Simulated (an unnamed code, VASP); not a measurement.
**Ir3C: VASP beside the unnamed code**

Contents of INCAR:

```
SYSTEM = Ir3C
PREC     = Accurate       ! precision mode
ENCUT    = 520            ! plane-wave cutoff, eV
EDIFF    = 1E-6           ! SCF threshold, eV
ISMEAR   = 0              ! smearing method
SIGMA    = 0.1            ! smearing width, eV
LREAL    = .FALSE.        ! projectors in reciprocal space
LASPH    = .TRUE.         ! aspherical terms in the spheres
NELM     = 150            ! most SCF steps
ALGO     = Normal         ! electronic algorithm
ISIF     = 2              ! what is computed and relaxed
LWAVE    = .FALSE.        ! write WAVECAR
LCHARG   = .FALSE.        ! write CHGCAR
ISPIN    = 2              ! spin polarisation
MAGMOM   = 0 0 0 2        ! initial moments
LORBIT   = 11             ! projections on sites
LMAXMIX  = 4              ! l up to which the mixer works
LDIPOL   = .TRUE.       
IDIPOL   = 3            
DIPOL    = 0.5 0.5 0.346
GGA      = CA             ! functional
NBANDS   = 28             ! bands
```

File KPOINTS:

```
Automatic mesh
0
G
  12 12 1
  0 0 0
```

POSCAR

```
Ir3C
1.0
    2.6946510889      0.0000000000      0.0000000000
   -1.3473255444      2.3336362973      0.0000000000
    0.0000000000      0.0000000000     21.2769546740
Ir C
3 1
Direct
    0.6666666667      0.3333333333      0.1879968286
    0.3333333333      0.6666666667      0.2885049938
    0.0000000000      0.0000000000      0.3890103072
    0.1111111111     -0.1111111111      0.5173181427
```

Input for the unnamed code:

```yaml
crystal:
  lattice:
    - [2.6946510889, 0.0, 0.0]
    - [-1.3473255444, 2.3336362973, 0.0]
    - [0.0, 0.0, 21.276954674]
  atoms:
    - { symbol: Ir, position: [0.6666666667, 0.3333333333, 0.1879968286] }
    - { symbol: Ir, position: [0.3333333333, 0.6666666667, 0.2885049938] }
    - { symbol: Ir, position: [0.0, 0.0, 0.3890103072] }
    - { symbol: C, position: [0.1111111111, -0.1111111111, 0.5173181427], spin: 2.0 }
basis:
  ecutwfc: 420
kpoints:
  mp_grid: { grid: [12, 12, 1] }
hamiltonian:
  xc: lda
  pseudopotentials: { kind: paw, paw: { folder: soft_1 } }
scf:
  occupations: { method: gaussian, width: 0.1 }
output:
  forces: true
  eigenvalues: true
  populations: true
magnetization:
  spin_polarized: true
efield:
  axis: 3
  dipole_correction: true
  ramp_width: 0.04
```

Alike in both runs: task single point; functional LDA; k mesh 12 × 12 × 1; occupations gaussian, width 0.1 eV; collinear spin.

```csv
,VASP,unnamed code
version,VASP 6.6.1,unnamed code
potentials or method,"VASP PAW LDA potentials, release 64 (Ir, C)","scalar-relativistic, plane waves, PAW"
plane-wave cutoff (eV),520,420
valence electrons in the cell,31,55
```

|  | VASP | unnamed code | unnamed code less VASP |
| --- | --- | --- | --- |
| gap on the k mesh at the Fermi level (eV) | none | none | - |
| rms of the force components (eV/Å) | 0.784 | 0.758 | -0.0264 |
| net moment per atom (μB) | 0.00 | 0.00 | 0.000 |

The unnamed code warns that its potentials were made for another functional, while VASP's fit it. LDA's correlation is that of Perdew and Zunger in VASP and of Perdew and Wang (1992) in the unnamed code. Atom by atom the forces differ by 0.051 eV/Å (rms over components). A gap of «none» marks a metal or a gap that the smearing closes. VASP's potentials hold 31 valence electrons a cell and the unnamed code's 55, so a difference there can come from the potentials and not from the codes. The unnamed code's warnings: seeded moment not kept.

Neither program's run includes spin-orbit coupling.

Cost of the runs:

|  | VASP | unnamed code |
| --- | --- | --- |
| wall time | not given | 58 s |
| run on | 1 core | 1 thread |
| processor | Intel Xeon 6975P-C (Granite Rapids) | Arm Neoverse V1 |
| launch command | `mpirun -np 1 vasp_std > vasp.out` | `dft run input.yaml --threads 1 --pin off --max-ram 3072MiB --backend cpu --events-out ev --progress --plain --runs-dir out` |

Each time is that of a single run on a host shared with other jobs, which can slow it. A time includes anything else that the run computed. The unnamed code was a development build. These times show the scale of the cost.
